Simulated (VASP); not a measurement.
A run of VASP 6.6.1 is set up as follows.

File POSCAR:

```
NiCl4
1.0
    6.1762630000      1.0552100000      1.6919720000
   -1.7001720000      5.3484920000      0.0733050000
    0.9630520000     -0.2539360000      7.5820570000
Cl Ni
8 2
Direct
    0.4646270000      0.4801220000      0.7990270000
    0.6593790000      0.0595400000      0.7826800000
    0.1144550000      0.1617320000      0.5314890000
    0.3184430000      0.2097720000      0.1334330000
    0.8558110000      0.3632160000      0.3272120000
    0.1196760000      0.7400400000      0.0603310000
    0.4301750000      0.6204700000      0.4842750000
    0.0159440000      0.2286650000      0.9308880000
    0.5826690000      0.7455810000      0.1047480000
    0.9568060000      0.6564970000      0.7099000000
```

The input INCAR.step1:

```
  ALGO = Normal
  EDIFF = 1E-6
  ENCUT = 520
  GGA = PE
  ISIF = 2
  ISMEAR = -1
  ISPIN = 2
  ISYM = 0
  KPAR = 4
  LASPH = T
  LCHARG = T
  LMAXMIX = 4
  LREAL = F
  LWAVE = F
  MAGMOM = 0 0 0 0 0 0 0 0 2 -2
  NBANDS = 53
  NELM = 150
  PREC = Accurate
  SIGMA = 0.1
```

File KPOINTS.step1:

```
Automatic mesh
0
Gamma
  3 3 3
  0 0.5 0.5
```

The input INCAR.step2:

```
  ALGO = Normal
  EDIFF = 1E-6
  ENCUT = 520
  GGA = PE
  ICHARG = 11
  ISIF = 2
  ISMEAR = -5
  ISPIN = 2
  ISYM = 0
  KPAR = 4
  LASPH = T
  LCHARG = F
  LMAXMIX = 4
  LORBIT = 11
  LREAL = F
  LWAVE = F
  MAGMOM = 0 0 0 0 0 0 0 0 2 -2
  NBANDS = 53
  NEDOS = 2001
  NELM = 150
  PREC = Accurate
  SIGMA = 0.1
```

KPOINTS.step2

```
k-points
0
Gamma
  5 5 5
```

Potentials or basis: VASP PAW PBE potentials, release 64 (Cl, Ni).

Command:

```sh
$ cat potpaw_PBE.64/Cl/POTCAR potpaw_PBE.64/Ni/POTCAR > POTCAR
$ cp INCAR.step1 INCAR
$ cp KPOINTS.step1 KPOINTS
$ mpirun -np 4 vasp_std > vasp.out
$ cp INCAR.step2 INCAR
$ cp KPOINTS.step2 KPOINTS
$ mpirun -np 4 vasp_std > vasp.out
```

**Question.** Predict the site moments.

**Answer.** Cl -0.09, -0.07, -0.06, +0.04, -0.05, +0.10, -0.10 (each value once); Ni +1.39, -1.42 μB.

**Question.** Estimate the net moment.

**Answer.** -0.38 μB per cell.

Caveat: the k points lie up to 0.38 Å⁻¹ apart.

The VASP run behind this (10 atoms in its input) took 12 min of wall time on 4 MPI ranks of Intel Xeon Platinum 8488C (Sapphire Rapids). The host was shared, so the time is rough.
